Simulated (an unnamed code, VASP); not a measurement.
## CsBe3Ag: VASP beside the unnamed code

INCAR

```
SYSTEM = CsBe3Ag
ALGO     = Normal         ! electronic algorithm
EDIFF    = 1E-6           ! SCF threshold, eV
EDIFFG   = -0.04          ! ionic threshold
ENCUT    = 600            ! plane-wave cutoff, eV
GGA      = PE             ! functional
IBRION   = 2              ! ionic algorithm
ISIF     = 3              ! what is computed and relaxed
ISMEAR   = 0              ! smearing method
LASPH    = .TRUE.         ! aspherical terms in the spheres
LCHARG   = .FALSE.        ! write CHGCAR
LREAL    = .FALSE.        ! projectors in reciprocal space
LWAVE    = .FALSE.        ! write WAVECAR
NELM     = 60             ! most SCF steps
NSW      = 90             ! ionic steps
PREC     = Accurate       ! precision mode
SIGMA    = 0.1            ! smearing width, eV
```

File KPOINTS:

```
k-points
0
G
  4 4 4
  0 0 0
```

File POSCAR:

```
CsBe3Ag
1.0
    4.0366661600      0.0000000000      0.0000000000
    0.0000000000      4.0366661600      0.0000000000
    0.0000000000      0.0000000000      6.3439384500
Cs Be Ag
1 3 1
Direct
    0.0000000000      0.0000000000      0.0000000000
    0.0000000000      0.5000000000      0.5000000000
    0.5000000000      0.0000000000      0.5000000000
    0.5000000000      0.5000000000      0.5000000000
    0.0000000000      0.0000000000      0.5000000000
```

Input for the unnamed code:

```yaml
crystal:
  lattice:
    - [4.03666616, 0.0, 0.0]
    - [0.0, 4.03666616, 0.0]
    - [0.0, 0.0, 6.34393845]
  atoms:
    - { symbol: Cs, position: [0.0, 0.0, 0.0] }
    - { symbol: Be, position: [0.0, 0.5, 0.5] }
    - { symbol: Be, position: [0.5, 0.0, 0.5] }
    - { symbol: Be, position: [0.5, 0.5, 0.5] }
    - { symbol: Ag, position: [0.0, 0.0, 0.5] }
basis:
  ecutwfc: 420
kpoints:
  mp_grid: { grid: [4, 4, 4] }
hamiltonian:
  xc: pbe
scf:
  occupations: { method: gaussian, width: 0.1 }
  lower_state_search: "off"
output:
  forces: true
  stress: true
  eigenvalues: true
relax:
  adjacent_minimum: "off"
  f_tol: 0.04
  max_steps: 70
  cell: { stress_tol: 0.4 }
```

Alike in both runs: task relaxation of cell and atoms; functional PBE; k mesh 4 × 4 × 4; occupations gaussian, width 0.1 eV; no spin polarisation.

```csv
,VASP,unnamed code
version,VASP 6.6.1,unnamed code
potentials or method,"VASP PAW PBE potentials, release 64 (Cs_sv, Be, Ag), cutoff 600 eV","scalar-relativistic, plane waves, PAW"
valence electrons in the cell,26,34
```

```tsv
	VASP	unnamed code	unnamed code less VASP
gap on the k mesh at the Fermi level, each at its own relaxed structure (eV)	none	none	-
relaxed volume (Å³/atom)	27.19	26.95	-0.239
relaxed cell length with the largest relative difference (Å)	4.412	4.397	-0.0143
```

A gap of «none» marks a metal or a gap that the smearing closes. VASP's potentials hold 26 valence electrons a cell and the unnamed code's 34, so a difference there can come from the potentials and not from the codes.

The k mesh is coarse, so the values compare programs but aren't converged. Spin-orbit coupling is off throughout. Noted on VASP's run: the volume moved by over 15 %.

Time and hardware:

- unnamed code: 9.4 s of wall time on 1 thread of an Intel Xeon 6975P-C (Granite Rapids), started by `dft run input.yaml --threads 1 --pin off --max-ram 2560MiB --backend cpu --events-out ev --progress --plain --runs-dir out`.

Each time is that of a single run on a shared host, so it is rough. The unnamed code's time covers its whole relaxation, of 5 steps. The unnamed code was a development build. These times show the scale of the cost.
